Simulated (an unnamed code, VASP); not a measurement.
**Two plane-wave programs on CaHfO**

```xyz
3
Lattice="3.5675 0.0000 0.0000 0.0000 3.5675 0.0000 0.0000 0.0000 4.2556" Properties=species:S:1:pos:R:3 pbc="T T T"
Ca    0.0000    0.0000    0.0000
Hf    1.7838    1.7838    2.1278
O     1.7838    1.7838    0.0000
```

Alike in both runs: functional PBE; k mesh 14 × 14 × 12; occupations gaussian, width 0.1 eV; no spin polarisation.

The unnamed code relaxed the structure, and its values are those at the end. VASP's run is a single point on that final structure, the one shown.

```csv
,VASP,unnamed code
version,VASP 6.6.1,unnamed code
potentials or method,"VASP PAW PBE potentials, release 64 (Ca_sv, Hf_pv, O)","scalar-relativistic, plane waves, PAW"
plane-wave cutoff (eV),520,420
valence electrons in the cell,26,42
```

The unnamed code gave:

```
gap on the k mesh at the Fermi level (eV) : none
pressure (GPa)                            : 0.0
```

Q: Estimate VASP's values.

A: gap on the k mesh at the Fermi level (eV): none; pressure (GPa): -0.4.

A gap of «none» marks a metal or a gap that the smearing closes. VASP's potentials hold 26 valence electrons a cell and the unnamed code's 42, so a difference there can come from the potentials and not from the codes.

Neither program's run includes spin-orbit coupling.

Time and hardware:

- unnamed code: 43 s of wall time on 1 thread of an Intel Xeon 6975P-C (Granite Rapids), started by `dft run input.yaml --threads 1 --pin off --max-ram 2560MiB --backend cpu --events-out ev --progress --plain --runs-dir out`.

Each run was timed once on a shared host, so it is rough. The unnamed code's time covers its whole relaxation, of 5 steps. The unnamed code was a development build.
